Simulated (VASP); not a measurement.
# CuB3 (P4/mmm) in VASP: single point with PBE

Aim: the single point of CuB3 with PBE.

Program: VASP 6.6.1. These are calculated values, not measurements. Logs are shortened: lines on timing, memory, paths and dates and some standing lists are left out, and cuts for length are marked.

## (1) The cell of the first run

Symmetry: P4/mmm, No. 123, tetragonal system. The conventional cell has a = 3.145 Å, b = 3.145 Å, c = 3.113 Å, α = 90.00°, β = 90.00°, γ = 90.00°. Within 2.9 Å of Cu (site symmetry 4/mmm) lie 12 B at 2.21 to 2.22 Å. Within 2.9 Å of B (site symmetry mmm) lie 4 Cu at 2.21 Å and 8 B at 2.21 to 2.22 Å. B (site symmetry 4/mmm) has 8 B at 2.21 Å and 4 Cu at 2.22 Å within 2.9 Å.

## (2) Single point, PBE

The input, INCAR:

```
SYSTEM = CuB3
ALGO     = Normal         ! electronic algorithm
EDIFF    = 1E-6           ! SCF threshold, eV
ENCUT    = 600            ! plane-wave cutoff, eV
GGA      = PE             ! functional
GGA_COMPAT= .False.      
ISIF     = 2              ! what is computed and relaxed
ISMEAR   = 0              ! smearing method
LASPH    = .True.         ! aspherical terms in the spheres
LCHARG   = .True.         ! write CHGCAR
LELF     = .True.         ! ELF
LREAL    = .False.        ! projectors in reciprocal space
LVHAR    = .True.       
LWAVE    = .False.        ! write WAVECAR
NBANDS   = 18             ! bands
NELM     = 120            ! most SCF steps
PREC     = Accurate       ! precision mode
SIGMA    = 0.1            ! smearing width, eV
```

The input, KPOINTS:

```
k-points
0
Gamma
  6 6 6
  0 0 0
```

The input, POSCAR:

```
CuB3
1.0
    3.1449319685      0.0000000000      0.0000000000
    0.0000000000      3.1449319685      0.0000000000
    0.0000000000      0.0000000000      3.1126064573
Cu B
1 3
Direct
    0.0000000000      0.0000000000      0.0000000000
    0.0000000000      0.5000000000      0.5000000000
    0.5000000000      0.0000000000      0.5000000000
    0.5000000000      0.5000000000      0.0000000000
```

Potentials or basis: VASP PAW PBE potentials, release 64 (Cu, B).

Run with:

```bash
> cat potpaw_PBE.64/Cu/POTCAR potpaw_PBE.64/B/POTCAR > POTCAR
> mpirun -np 1 vasp_std > vasp.out
```

OUTCAR:

```text
SYSTEM = CuB3
   EDIFF = 1E-6
   ENCUT = 600
   GGA = PE
   ISIF = 2
   ISMEAR = 0
   LASPH = .True.
   LREAL = .False.
   NELM = 120
   PREC = Accurate

 ion  position               nearest neighbor table
   1  0.000  0.000  0.000-   2 2.21   3 2.21   2 2.21   3 2.21   2 2.21   2 2.21   3 2.21   3 2.21
                             4 2.22   4 2.22   4 2.22   4 2.22
   2  0.000  0.500  0.500-   1 2.21   1 2.21   1 2.21   1 2.21
   3  0.500  0.000  0.500-   1 2.21   1 2.21   1 2.21   1 2.21
   4  0.500  0.500  0.000-   1 2.22   1 2.22   1 2.22   1 2.22

  LATTYP: Found a simple tetragonal cell.
 ALAT       =     3.1449319685
 C/A-ratio  =     0.9897213957

  Lattice vectors:

 A1 = (   3.1449319685,   0.0000000000,   0.0000000000)
 A2 = (   0.0000000000,   3.1449319685,   0.0000000000)
 A3 = (   0.0000000000,   0.0000000000,   3.1126064573)

Analysis of symmetry for initial positions (statically):
=====================================================================
 Subroutine PRICEL returns:
 Original cell was already a primitive cell.

 Routine SETGRP: Setting up the symmetry group for a
 simple tetragonal supercell.

 Subroutine GETGRP returns: Found 16 space group operations
 (whereof 16 operations were pure point group operations)
 out of a pool of 16 trial point group operations.

The static configuration has the point symmetry D_4h.

Analysis of symmetry for dynamics (positions and initial velocities):
=====================================================================
 Subroutine PRICEL returns:
 Original cell was already a primitive cell.

 Routine SETGRP: Setting up the symmetry group for a
 simple tetragonal supercell.

 Subroutine GETGRP returns: Found 16 space group operations
 (whereof 16 operations were pure point group operations)
 out of a pool of 16 trial point group operations.

The dynamic configuration has the point symmetry D_4h.

 Subroutine INISYM returns: Found 16 space group operations
 (whereof 16 operations are pure point group operations),
 and found     1 'primitive' translations

----------------------------------------------------------------------------------------

                                     Primitive cell

  volume of cell :      30.7855

  direct lattice vectors                    reciprocal lattice vectors
     3.144931968  0.000000000  0.000000000     0.317971902  0.000000000  0.000000000
     0.000000000  3.144931968  0.000000000     0.000000000  0.317971902  0.000000000
     0.000000000  0.000000000  3.112606457     0.000000000  0.000000000  0.321274152

  length of vectors
     3.144931968  3.144931968  3.112606457     0.317971902  0.317971902  0.321274152

  position of ions in fractional coordinates (direct lattice)
     0.000000000  0.000000000  0.000000000
     0.000000000  0.500000000  0.500000000
     0.500000000  0.000000000  0.500000000
     0.500000000  0.500000000  0.000000000

  ion indices of the primitive-cell ions
   primitive index   ion index
                 1           1
                 2           2
                 3           3
                 4           4

----------------------------------------------------------------------------------------

 KPOINTS: k-points

Automatic generation of k-mesh.
 Grid dimensions read from file:
 generate k-points for:    6    6    6

 Generating k-lattice:

  Cartesian coordinates                     Fractional coordinates (reciprocal lattice)
     0.052995317  0.000000000  0.000000000     0.166666667  0.000000000  0.000000000
     0.000000000  0.052995317  0.000000000     0.000000000  0.166666667  0.000000000
     0.000000000  0.000000000  0.053545692     0.000000000  0.000000000  0.166666667

  Length of vectors
     0.052995317  0.052995317  0.053545692

  Shift w.r.t. Gamma in fractional coordinates (k-lattice)
     0.000000000  0.000000000  0.000000000

 Subroutine IBZKPT returns following result:
 ===========================================

 Found     40 irreducible k-points:

 Following reciprocal coordinates:
            Coordinates               Weight
  0.000000  0.000000  0.000000      1.000000
  0.166667  0.000000  0.000000      4.000000
  0.333333  0.000000  0.000000      4.000000
  0.500000  0.000000  0.000000      2.000000
  0.166667  0.166667  0.000000      4.000000
  0.333333  0.166667  0.000000      8.000000
[... 16 lines left out ...]
  0.333333  0.000000  0.333333      8.000000
  0.500000  0.000000  0.333333      4.000000
 [... further k-points ...]
   k-points           NKPTS =     40   k-points in BZ     NKDIM =     40   number of bands    NBANDS=     18
   number of dos      NEDOS =    301   number of ions     NIONS =      4
   total plane-waves  NPLWV =  21952
   dimension x,y,z NGX =    28 NGY =   28 NGZ =   28
   dimension x,y,z NGXF=    56 NGYF=   56 NGZF=   56
   ions per type =               1   3
   NGX,Y,Z   is equivalent  to a cutoff of  14.80, 14.80, 14.95 a.u.
   NGXF,Y,Z  is equivalent  to a cutoff of  29.60, 29.60, 29.91 a.u.
 SYSTEM =  CuB3
   PREC   = accura    normal or accurate (medium, high low for compatibility)
   ISTART =      0    job   : 0-new  1-cont  2-samecut
   ICHARG =      2    charge: 1-file 2-atom 10-const
   ISPIN  =      1    spin polarized calculation?
   LNONCOLLINEAR =      F non collinear calculations
   LSORBIT =      F    spin-orbit coupling
   LASPH  =      T    aspherical Exc in radial PAW
   ENCUT  =  600.0 eV  44.10 Ry    6.64 a.u.   6.28  6.28  6.22*2*pi/ulx,y,z
   NELM   =    120;   NELMIN=  2; NELMDL= -5     # of ELM steps
   EDIFF  = 0.1E-05   stopping-criterion for ELM
   LREAL  =      F    real-space projection
   EDIFFG = 0.1E-04   stopping-criterion for IOM
   NSW    =      0    number of steps for IOM
   IBRION =     -1    ionic relax: 0-MD 1-quasi-New 2-CG
   NFREE  =      0    steps in history (QN), initial steepest desc. (CG)
   ISIF   =      2    stress and relaxation
   ISYM   =      2    0-nonsym 1-usesym 2-fastsym
   POTIM  = 0.5000    time-step for ionic-motion
   TEBEG  =    0.0;   TEEND  =   0.0 temperature during run
   PSTRESS=    0.0 pullay stress
   NELECT =      20.0000    total number of electrons
   NUPDOWN=      -1.0000    fix difference up-down
   EMIN   =  10.00;   EMAX   =-10.00  energy-range for DOS
   EFERMI =   0.00;   METHOD = LEGACY
   ISMEAR =     0;   SIGMA  =   0.10  broadening in eV -4-tet -1-fermi 0-gaus
   EFERMI_NEDOS =   21; number of points for ismear=-14 and -15
   IALGO  =     38    algorithm
   IMIX   =      4    mixing-type and parameters
     AMIX     =   0.40;   BMIX     =  1.00
     AMIX_MAG =   1.60;   BMIX_MAG =  1.00
  volume/ion in A,a.u.               =       7.70        51.94
  Fermi-wavevector in a.u.,A,eV,Ry     =   1.417868  2.679383 27.352483  2.010351
  Thomas-Fermi vector in A             =   2.539054
   LORBIT       =      0    0 simple, 1 ext, 2 COOP (PROOUT), +10 PAW based schemes
   GGA     = PE    functional components
   LHFCALC =     F    Hartree Fock is set to
   AEXX    =    0.0000 exact exchange contribution
   IVDW    =     0    specifies the selected vdW correction
   LEPSILON=     F    determine dielectric tensor
   LRPA    =     F    only Hartree local field effects (RPA)
 non-spin polarized calculation
 Gauss-broadening in eV      SIGMA  =   0.10
  energy-cutoff  :      600.00
  volume of cell :       30.79
 maximum number of plane-waves:      1064
 NGX is ok and might be reduce to    28

 number of electron      19.9999989 magnetization

 Free energy of the ion-electron system (eV)
  ---------------------------------------------------
  ext. energy  EPLUGINS =         0.00000000
  ---------------------------------------------------
  free energy    TOTEN  =       -18.68410872 eV

  energy without entropy =      -18.67352037  energy(sigma->0) =      -18.67881454

 E-fermi :   9.4734     XC(G=0): -12.8119

 val. band max:        9.4596862002   @ k =   0.5000   0.1667   0.3333
 cond. band min:       9.4833776998   @ k =   0.3333   0.3333   0.5000
 fundamental gap:      0.0236914996
 Fermi energy:         9.4733559708

 k-point     1 :       0.0000    0.0000    0.0000
  band No.  band energies     occupation
      1      -6.4548      2.00000
      2       3.0111      2.00000
      3       3.0655      2.00000
      4       4.4475      2.00000
      5       4.4475      2.00000
      6       4.6472      2.00000
[... 10 lines left out ...]
     17      17.6841      0.00000
     18      17.7278      0.00000

 k-point     2 :       0.1667    0.0000    0.0000
  band No.  band energies     occupation
      1      -6.0905      2.00000
      2       1.6312      2.00000
      3       3.0982      2.00000
      4       3.8526      2.00000
      5       3.9360      2.00000
      6       4.5237      2.00000
[... 10 lines left out ...]
     17      17.0646      0.00000
     18      17.1062      0.00000

 k-point     3 :       0.3333    0.0000    0.0000
  band No.  band energies     occupation
      1      -5.0141      2.00000
      2      -0.9083      2.00000
      3       3.1948      2.00000
      4       3.4112      2.00000
      5       3.4697      2.00000
      6       4.7756      2.00000
[... 10 lines left out ...]
     17      17.1718      0.00000
     18      18.5530      0.00000

 k-point     4 :       0.5000    0.0000    0.0000
  band No.  band energies     occupation
      1      -3.4912      2.00000
      2      -2.9963      2.00000
      3       3.2452      2.00000
      4       3.2591      2.00000
      5       3.3093      2.00000
      6       4.7878      2.00000
[... 375 lines left out ...]
      4       3.3573      2.00000
      5       3.4957      2.00000
      6       4.4581      2.00000
[... 10 lines left out ...]
     17      17.1944      0.00000
     18      19.3626      0.00000

 k-point    23 :       0.3333    0.0000    0.3333
  band No.  band energies     occupation
      1      -3.6146      2.00000
      2       0.1179      2.00000
      3       0.5154      2.00000
      4       2.9034      2.00000
      5       3.6850      2.00000
      6       4.0380      2.00000
[... 10 lines left out ...]
     17      18.5983      0.00000
     18      20.5550      0.00000

 k-point    24 :       0.5000    0.0000    0.3333
  band No.  band energies     occupation
      1      -2.3292      2.00000
      2      -1.4881      2.00000
      3       1.2880      2.00000
      4       2.1165      2.00000
      5       3.6820      2.00000
      6       3.9774      2.00000
[... 10 lines left out ...]
     17      18.6065      0.00000
     18      19.6943      0.00000

 [... further k-points ...]

------------------------ aborting loop because EDIFF is reached ----------------------------------------

  FORCE on cell =-STRESS in cart. coord.  units (eV):
  Direction    XX          YY          ZZ          XY          YZ          ZX
  --------------------------------------------------------------------------------------
  -------------------------------------------------------------------------------------
  Total       -0.4797870     -0.4797870      0.0670974      0.0000000     -0.0000000      0.0000000
  in kB      -24.9696434    -24.9696434      3.4919616      0.0000000     -0.0000000      0.0000000
  external PRESSURE =     -15.4824417 kB  Pullay stress =       0.0000000 kB

 VOLUME and BASIS-vectors are now :
 -----------------------------------------------------------------------------
  energy-cutoff  :      600.00
  volume of cell :       30.79
      direct lattice vectors                 reciprocal lattice vectors
     3.144931968  0.000000000  0.000000000     0.317971902  0.000000000  0.000000000
     0.000000000  3.144931968  0.000000000     0.000000000  0.317971902  0.000000000
     0.000000000  0.000000000  3.112606457     0.000000000  0.000000000  0.321274152

 POSITION                                       TOTAL-FORCE (eV/Angst)
 -----------------------------------------------------------------------------------
      0.00000      0.00000      0.00000         0.000000      0.000000      0.000000
      0.00000      1.57247      1.55630         0.000000      0.000000      0.000000
      1.57247      0.00000      1.55630         0.000000      0.000000      0.000000
      1.57247      1.57247      0.00000         0.000000      0.000000      0.000000
 -----------------------------------------------------------------------------------
    total drift:                               -0.000000     -0.000000     -0.000000

  FREE ENERGIE OF THE ION-ELECTRON SYSTEM (eV)
  ---------------------------------------------------
  free  energy   TOTEN  =       -18.6841087181 eV

  energy  without entropy=      -18.6735203690  energy(sigma->0) =      -18.67881454
```

Wall time 30 s (1 thread of Intel Xeon 8481C, shared host); peak memory 0.17 GiB.

Results:

| Quantity | Value |
| --- | --- |
| Free energy | -18.6841 eV |
| Pressure | -1.5 GPa |
| Band gap on the k mesh | zero (bands 10 and 11 overlap by 3.72 eV) |

Stress tensor (GPa, compression positive):
```
-2.50  0.00  0.00
 0.00 -2.50  0.00
 0.00  0.00  0.35
```

The gap in the log of VASP goes by the Fermi energy; the results here count the filled bands.